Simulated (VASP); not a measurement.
# LiH (Pm-3m) in VASP: settings compared

The runs below take LiH through single point, with r2SCAN, HSE06.

Everything below comes from runs of VASP 6.6.1. Logs are shortened: lines on timing, memory, paths and dates and some standing lists are left out, and cuts for length are marked.

### Step 1. The cell of the first run

It takes space group Pm-3m (No. 221, cubic). The conventional cell has a = 2.502 Å, b = 2.502 Å, c = 2.502 Å, α = 90.00°, β = 90.00°, γ = 90.00°. Within 2.9 Å of Li (site symmetry m-3m) lie 8 H at 2.17 Å and 6 Li at 2.50 Å. H (site symmetry m-3m) has 8 Li at 2.17 Å and 6 H at 2.50 Å within 2.9 Å.

### Step 2. Single point, r2SCAN

Contents of POSCAR:

```
LiH
1.0
    2.5016587112      0.0000000000      0.0000000000
    0.0000000000      2.5016587112      0.0000000000
    0.0000000000      0.0000000000      2.5016587112
Li H
1 1
Direct
    0.0000000000      0.0000000000      0.0000000000
    0.5000000000      0.5000000000      0.5000000000
```

Contents of INCAR.step1:

```
PREC = Accurate
ENCUT = 830
ISMEAR = 0
SIGMA = 0.2
LREAL = False
LASPH = True
NELM = 120
NBANDS = 9
GGA = PE
ALGO = Normal
EDIFF = 1E-5
LWAVE = True
LCHARG = False
GGA_COMPAT = False
```

Contents of INCAR.step2:

```
PREC = Accurate
ENCUT = 830
EDIFF = 1E-6
ISMEAR = 0
SIGMA = 0.2
LREAL = False
LASPH = True
NELM = 120
ALGO = Normal
ISIF = 2
LWAVE = False
LCHARG = False
METAGGA = R2SCAN
LMIXTAU = True
NBANDS = 9
ISTART = 1
GGA_COMPAT = False
```

Contents of KPOINTS:

```
regular mesh
0
Gamma
  8 8 8
```

Potentials or basis: VASP PAW PBE potentials, release 64 (Li_sv, H).

Started as:

```
> cat potpaw_PBE.64/Li_sv/POTCAR potpaw_PBE.64/H/POTCAR > POTCAR
> cp INCAR.step1 INCAR
> mpirun -np 1 vasp_std > vasp.out
> cp INCAR.step2 INCAR
> mpirun -np 1 vasp_std > vasp.out
```

OUTCAR:

```text
PREC = Accurate
   ENCUT = 830
   EDIFF = 1E-6
   ISMEAR = 0
   LREAL = False
   LASPH = True
   NELM = 120
   ISIF = 2
   METAGGA = R2SCAN
   ISTART = 1

 ion  position               nearest neighbor table
   1  0.000  0.000  0.000-
   2  0.500  0.500  0.500-

  LATTYP: Found a simple cubic cell.
 ALAT       =     2.5016587112

  Lattice vectors:

 A1 = (   2.5016587112,   0.0000000000,   0.0000000000)
 A2 = (   0.0000000000,   2.5016587112,   0.0000000000)
 A3 = (   0.0000000000,   0.0000000000,   2.5016587112)

Analysis of symmetry for initial positions (statically):
=====================================================================
 Subroutine PRICEL returns:
 Original cell was already a primitive cell.

 Routine SETGRP: Setting up the symmetry group for a
 simple cubic supercell.

 Subroutine GETGRP returns: Found 48 space group operations
 (whereof 48 operations were pure point group operations)
 out of a pool of 48 trial point group operations.

The static configuration has the point symmetry O_h .

Analysis of symmetry for dynamics (positions and initial velocities):
=====================================================================
 Subroutine PRICEL returns:
 Original cell was already a primitive cell.

 Routine SETGRP: Setting up the symmetry group for a
 simple cubic supercell.

 Subroutine GETGRP returns: Found 48 space group operations
 (whereof 48 operations were pure point group operations)
 out of a pool of 48 trial point group operations.

The dynamic configuration has the point symmetry O_h .

 Subroutine INISYM returns: Found 48 space group operations
 (whereof 48 operations are pure point group operations),
 and found     1 'primitive' translations

----------------------------------------------------------------------------------------

                                     Primitive cell

  volume of cell :      15.6561

  direct lattice vectors                    reciprocal lattice vectors
     2.501658711  0.000000000  0.000000000     0.399734782  0.000000000  0.000000000
     0.000000000  2.501658711  0.000000000     0.000000000  0.399734782  0.000000000
     0.000000000  0.000000000  2.501658711     0.000000000  0.000000000  0.399734782

  length of vectors
     2.501658711  2.501658711  2.501658711     0.399734782  0.399734782  0.399734782

  position of ions in fractional coordinates (direct lattice)
[... 83 lines left out ...]
   IBRION =     -1    ionic relax: 0-MD 1-quasi-New 2-CG
   NFREE  =      0    steps in history (QN), initial steepest desc. (CG)
   ISIF   =      2    stress and relaxation
   ISYM   =      2    0-nonsym 1-usesym 2-fastsym
   POTIM  = 0.5000    time-step for ionic-motion
   TEBEG  =    0.0;   TEEND  =   0.0 temperature during run
   PSTRESS=    0.0 pullay stress
   NELECT =       4.0000    total number of electrons
   NUPDOWN=      -1.0000    fix difference up-down
   EMIN   =  10.00;   EMAX   =-10.00  energy-range for DOS
   EFERMI =   0.00;   METHOD = LEGACY
   ISMEAR =     0;   SIGMA  =   0.20  broadening in eV -4-tet -1-fermi 0-gaus
   EFERMI_NEDOS =   21; number of points for ismear=-14 and -15
   IALGO  =     38    algorithm
   IMIX   =      4    mixing-type and parameters
     AMIX     =   0.40;   BMIX     =  1.00
     AMIX_MAG =   1.60;   BMIX_MAG =  1.00
  volume/ion in A,a.u.               =       7.83        52.83
  Fermi-wavevector in a.u.,A,eV,Ry     =   1.038804  1.963054 14.682222  1.079113
  Thomas-Fermi vector in A             =   2.173305
   LORBIT       =      0    0 simple, 1 ext, 2 COOP (PROOUT), +10 PAW based schemes
   METAGGA = R2SCAN    functional components
   LHFCALC =     F    Hartree Fock is set to
   AEXX    =    0.0000 exact exchange contribution
   IVDW    =     0    specifies the selected vdW correction
   LEPSILON=     F    determine dielectric tensor
   LRPA    =     F    only Hartree local field effects (RPA)
 non-spin polarized calculation
 Gauss-broadening in eV      SIGMA  =   0.20
  energy-cutoff  :      830.00
  volume of cell :       15.66
 maximum number of plane-waves:       876
 NGX is ok and might be reduce to    24

 number of electron       4.0000000 magnetization

 Free energy of the ion-electron system (eV)
  ---------------------------------------------------
  ext. energy  EPLUGINS =         0.00000000
  ---------------------------------------------------
  free energy    TOTEN  =        -6.33917281 eV

  energy without entropy =       -6.33917279  energy(sigma->0) =       -6.33917280

 E-fermi :   4.0952     XC(G=0):  -9.0267

 val. band max:        3.4728112866   @ k =   0.5000   0.5000   0.5000
 cond. band min:       4.7535016585   @ k =   0.5000   0.0000   0.0000
 fundamental gap:      1.2806903719
 Fermi energy:         4.0952378426

 k-point     1 :       0.0000    0.0000    0.0000
  band No.  band energies     occupation
      1     -46.3038      2.00000
      2      -5.6537      2.00000
      3      16.4907      0.00000
      4      16.4907      0.00000
      5      16.4907      0.00000
      6      17.5180      0.00000
      7      19.5503      0.00000
      8      19.5503      0.00000
      9      37.7105      0.00000
[... 265 lines left out ...]
 k-point    24 :       0.5000    0.3750    0.1250
  band No.  band energies     occupation
      1     -46.2095      2.00000
      2      -0.1478      2.00000
      3       5.7031      0.00000
      4       7.5798      0.00000
      5      13.9266      0.00000
      6      20.2934      0.00000
      7      23.6643      0.00000
      8      26.8654      0.00000
      9      27.0887      0.00000

 [... further k-points ...]

------------------------ aborting loop because EDIFF is reached ----------------------------------------

  FORCE on cell =-STRESS in cart. coord.  units (eV):
  Direction    XX          YY          ZZ          XY          YZ          ZX
  --------------------------------------------------------------------------------------
  -------------------------------------------------------------------------------------
  Total       -0.0007734     -0.0007734     -0.0007734     -0.0000000      0.0000000     -0.0000000
  in kB       -0.0791498     -0.0791498     -0.0791498     -0.0000000      0.0000000     -0.0000000
  external PRESSURE =      -0.0791498 kB  Pullay stress =       0.0000000 kB

 VOLUME and BASIS-vectors are now :
 -----------------------------------------------------------------------------
  energy-cutoff  :      830.00
  volume of cell :       15.66
      direct lattice vectors                 reciprocal lattice vectors
     2.501658711  0.000000000  0.000000000     0.399734782  0.000000000  0.000000000
     0.000000000  2.501658711  0.000000000     0.000000000  0.399734782  0.000000000
     0.000000000  0.000000000  2.501658711     0.000000000  0.000000000  0.399734782

 POSITION                                       TOTAL-FORCE (eV/Angst)
 -----------------------------------------------------------------------------------
      0.00000      0.00000      0.00000         0.000000      0.000000      0.000000
      1.25083      1.25083      1.25083         0.000000      0.000000      0.000000
 -----------------------------------------------------------------------------------
    total drift:                                0.000000      0.000000     -0.000000

  FREE ENERGIE OF THE ION-ELECTRON SYSTEM (eV)
  ---------------------------------------------------
  free  energy   TOTEN  =        -6.3391728140 eV

  energy  without entropy=       -6.3391727856  energy(sigma->0) =       -6.33917280
```

OUTCAR.step1:

```text
PREC = Accurate
   ENCUT = 830
   ISMEAR = 0
   LREAL = False
   LASPH = True
[... 510 lines left out ...]
      0.00000      0.00000      0.00000         0.000000      0.000000      0.000000
      1.25083      1.25083      1.25083         0.000000      0.000000      0.000000
 -----------------------------------------------------------------------------------
    total drift:                                0.000000      0.000000     -0.000000

  FREE ENERGIE OF THE ION-ELECTRON SYSTEM (eV)
  ---------------------------------------------------
  free  energy   TOTEN  =        -5.6572813801 eV

  energy  without entropy=       -5.6572435550  energy(sigma->0) =       -5.65726247
```

Run time: 35 s. Hardware: 1 thread of Intel Xeon 8259CL, shared host; peak memory 0.14 GiB.

What came out:

```yaml
Free_energy: -6.3392 eV
Pressure: 0.0 GPa
Band_gap_on_the_k_mesh: 1.28 eV (least direct gap 4.88 eV)
```

Levels at points of the mesh, in eV from the valence-band top:
```csv
k point,band 1,band 2,band 3,band 4,band 5
"(0.00, 0.00, 0.00)",-49.78,-9.13,13.02,13.02,13.02
"(0.50, 0.00, 0.00)",-49.73,-6.86,1.28,12.71,17.96
"(0.50, 0.50, 0.00)",-49.68,-2.87,2.01,2.01,10.43
"(0.50, 0.50, 0.50)",-49.64,0.00,7.49,7.49,7.49
```

Caveat: the structure was generated, so it needn't be the stable form of LiH; the PAW data sets were made with another functional, which shifts forces and pressure a little. A k mesh can miss the band edges.

### Step 3. Single point, r2SCAN

POSCAR is that of step 2.

Contents of INCAR.step1:

```
SYSTEM = LiH
ALGO = Normal ; EDIFF = 1E-5
ENCUT = 830 ; GGA = PE
GGA_COMPAT = .False. ; ISMEAR = 0
LASPH = .True. ; LCHARG = .False.
LREAL = .False. ; LWAVE = .True.
NBANDS = 9 ; NELM = 120
PREC = Accurate ; SIGMA = 0.05
```

Contents of INCAR.step2:

```
SYSTEM = LiH
ALGO = Normal ; EDIFF = 1E-6
ENCUT = 830 ; GGA_COMPAT = .False.
ISIF = 2 ; ISMEAR = 0
ISTART = 1 ; LASPH = .True.
LCHARG = .False. ; LMIXTAU = .True.
LREAL = .False. ; LWAVE = .False.
METAGGA = R2SCAN ; NBANDS = 9
NELM = 120 ; PREC = Accurate
SIGMA = 0.05
```

Contents of KPOINTS:

```
k-points
0
Gamma
  8 8 8
  0 0 0
```

Potentials or basis: VASP PAW PBE potentials, release 64 (Li_sv, H).

Started as:

```
> cat potpaw_PBE.64/Li_sv/POTCAR potpaw_PBE.64/H/POTCAR > POTCAR
> cp INCAR.step1 INCAR
> mpirun -np 1 vasp_std > vasp.out
> cp INCAR.step2 INCAR
> mpirun -np 1 vasp_std > vasp.out
```

OUTCAR:

```text
SYSTEM = LiH
   EDIFF = 1E-6
   ENCUT = 830
   ISIF = 2
   ISMEAR = 0
   ISTART = 1
   LASPH = .True.
   LREAL = .False.
   METAGGA = R2SCAN
   NELM = 120
   PREC = Accurate

 ion  position               nearest neighbor table
   1  0.000  0.000  0.000-
   2  0.500  0.500  0.500-

  LATTYP: Found a simple cubic cell.
 ALAT       =     2.5016587112

  Lattice vectors:

 A1 = (   2.5016587112,   0.0000000000,   0.0000000000)
 A2 = (   0.0000000000,   2.5016587112,   0.0000000000)
 A3 = (   0.0000000000,   0.0000000000,   2.5016587112)

Analysis of symmetry for initial positions (statically):
=====================================================================
 Subroutine PRICEL returns:
 Original cell was already a primitive cell.

 Routine SETGRP: Setting up the symmetry group for a
 simple cubic supercell.

 Subroutine GETGRP returns: Found 48 space group operations
 (whereof 48 operations were pure point group operations)
 out of a pool of 48 trial point group operations.

The static configuration has the point symmetry O_h .

Analysis of symmetry for dynamics (positions and initial velocities):
[... 166 lines left out ...]

 k-point     1 :       0.0000    0.0000    0.0000
  band No.  band energies     occupation
      1     -46.3038      2.00000
      2      -5.6537      2.00000
      3      16.4907      0.00000
      4      16.4907      0.00000
      5      16.4907      0.00000
      6      17.5180      0.00000
      7      19.5503      0.00000
      8      19.5503      0.00000
      9      37.7105      0.00000
[... 265 lines left out ...]
 k-point    24 :       0.5000    0.3750    0.1250
  band No.  band energies     occupation
      1     -46.2095      2.00000
      2      -0.1478      2.00000
      3       5.7031      0.00000
      4       7.5798      0.00000
      5      13.9266      0.00000
      6      20.2934      0.00000
      7      23.6643      0.00000
      8      26.8654      0.00000
      9      27.0887      0.00000

 [... further k-points ...]

------------------------ aborting loop because EDIFF is reached ----------------------------------------

  FORCE on cell =-STRESS in cart. coord.  units (eV):
  Direction    XX          YY          ZZ          XY          YZ          ZX
  --------------------------------------------------------------------------------------
  -------------------------------------------------------------------------------------
  Total       -0.0007738     -0.0007738     -0.0007738      0.0000000      0.0000000      0.0000000
  in kB       -0.0791900     -0.0791900     -0.0791900      0.0000000      0.0000000      0.0000000
  external PRESSURE =      -0.0791900 kB  Pullay stress =       0.0000000 kB

 VOLUME and BASIS-vectors are now :
 -----------------------------------------------------------------------------
  energy-cutoff  :      830.00
  volume of cell :       15.66
      direct lattice vectors                 reciprocal lattice vectors
     2.501658711  0.000000000  0.000000000     0.399734782  0.000000000  0.000000000
     0.000000000  2.501658711  0.000000000     0.000000000  0.399734782  0.000000000
     0.000000000  0.000000000  2.501658711     0.000000000  0.000000000  0.399734782

 POSITION                                       TOTAL-FORCE (eV/Angst)
 -----------------------------------------------------------------------------------
      0.00000      0.00000      0.00000         0.000000      0.000000      0.000000
      1.25083      1.25083      1.25083         0.000000      0.000000      0.000000
 -----------------------------------------------------------------------------------
    total drift:                                0.000000      0.000000     -0.000000

  FREE ENERGIE OF THE ION-ELECTRON SYSTEM (eV)
  ---------------------------------------------------
  free  energy   TOTEN  =        -6.3391728189 eV

  energy  without entropy=       -6.3391728189  energy(sigma->0) =       -6.33917282
```

OUTCAR.step1:

```text
SYSTEM = LiH
   EDIFF = 1E-5
   ENCUT = 830
   GGA = PE
   ISMEAR = 0
   LASPH = .True.
   LREAL = .False.
[... 509 lines left out ...]
      0.00000      0.00000      0.00000         0.000000      0.000000      0.000000
      1.25083      1.25083      1.25083         0.000000      0.000000      0.000000
 -----------------------------------------------------------------------------------
    total drift:                                0.000000      0.000000     -0.000000

  FREE ENERGIE OF THE ION-ELECTRON SYSTEM (eV)
  ---------------------------------------------------
  free  energy   TOTEN  =        -5.6572773296 eV

  energy  without entropy=       -5.6572773296  energy(sigma->0) =       -5.65727733
```

Run time: 39 s. Hardware: 1 thread of Intel Xeon 8259CL, shared host; peak memory 0.14 GiB.

Results:

* Free energy: -6.3392 eV
* Pressure: 0.0 GPa
* Band gap on the k mesh: 1.28 eV (least direct gap 4.88 eV)

Levels at points of the mesh, in eV from the valence-band top:
```
           k point  band 1  band 2  band 3  band 4  band 5  band 6  band 7
(0.00, 0.00, 0.00)  -49.78   -9.13   13.02   13.02   13.02   14.05   16.08
(0.50, 0.00, 0.00)  -49.73   -6.86    1.28   12.71   17.96   17.96   20.62
(0.50, 0.50, 0.00)  -49.68   -2.87    2.01    2.01   10.43   21.70   22.07
(0.50, 0.50, 0.50)  -49.64    0.00    7.49    7.49    7.49    9.09    9.09
```

Caveat: the structure was generated, so it needn't be the stable form of LiH; the PAW data sets were made with another functional, which shifts forces and pressure a little. A k mesh can miss the band edges.

### Step 4. Single point, HSE06

POSCAR is that of step 3.

Contents of INCAR.step1:

```
PREC = Accurate
ENCUT = 650
EDIFF = 1E-5
ISMEAR = 0
SIGMA = 0.01
LREAL = F
LASPH = T
NELM = 120
ALGO = Normal
ISIF = 2
LWAVE = T
LCHARG = F
GGA = PE
NBANDS = 9
GGA_COMPAT = F
```

Contents of INCAR.step2:

```
PREC = Accurate
ENCUT = 650
EDIFF = 1E-6
ISMEAR = 0
SIGMA = 0.01
LREAL = F
LASPH = T
NELM = 120
ALGO = Normal
ISIF = 2
LWAVE = F
LCHARG = F
GGA = PE
LHFCALC = T
HFSCREEN = 0.2079
PRECFOCK = Normal
ISTART = 1
NBANDS = 9
GGA_COMPAT = F
```

Contents of KPOINTS:

```
regular mesh
0
Gamma
  4 4 4
```

Started as:

```
> cat potpaw_PBE.64/Li_sv/POTCAR potpaw_PBE.64/H/POTCAR > POTCAR
> cp INCAR.step1 INCAR
> mpirun -np 1 vasp_std > vasp.out
> cp INCAR.step2 INCAR
> mpirun -np 1 vasp_std > vasp.out
```

Run time: 31 s. Hardware: 1 thread of Intel Xeon 8259CL, shared host; peak memory 0.23 GiB.

The run converged. Its results:

```
Free energy            : -6.2271 eV
Pressure               : 0.4 GPa
Band gap on the k mesh : 1.46 eV (least direct gap 5.29 eV)
```

Levels at points of the mesh, in eV from the valence-band top:
```
           k point  band 1  band 2  band 3  band 4  band 5  band 6
(0.00, 0.00, 0.00)  -51.54   -9.76   13.13   13.13   13.13   14.14
(0.50, 0.00, 0.00)  -51.48   -7.22    1.46   12.85   17.48   17.48
(0.50, 0.50, 0.00)  -51.43   -2.95    2.34    2.34   10.19   20.72
(0.50, 0.50, 0.50)  -51.39    0.00    7.46    7.46    7.46    9.75
```

Caveat: the k points lie up to 0.63 Å⁻¹ apart; the structure was generated, so it needn't be the stable form of LiH; the PAW data sets were made with another functional, which shifts forces and pressure a little.

### Step 5. The runs side by side

| level | k mesh | cutoff (eV) | smearing | grid for exact exchange (PRECFOCK) | share of exact exchange | screening parameter | gap on the mesh (eV) | pressure (GPa) |
| --- | --- | --- | --- | --- | --- | --- | --- | --- |
| r2SCAN | 8 × 8 × 8 | 830 | gaussian 0.2 eV | - | - | - | 1.28 | 0.0 |
| r2SCAN | 8 × 8 × 8 | 830 | gaussian 0.05 eV | - | - | - | 1.28 | 0.0 |
| HSE06 | 4 × 4 × 4 | 650 | gaussian 0.01 eV | Normal | 0.25 | 0.2079 1/Å | 1.46 | 0.4 |

Alike in all rows: task single point; potentials or basis VASP PAW PBE potentials, release 64 (Li_sv, H); no spin polarisation; cell as given.

Caveats: some runs use coarse meshes; the structure was generated, so it needn't be the stable form of LiH; the PAW data sets were made with another functional, which shifts forces and pressure a little.

Total energies depend on the potentials used, so only differences within one code and one set of settings carry meaning.
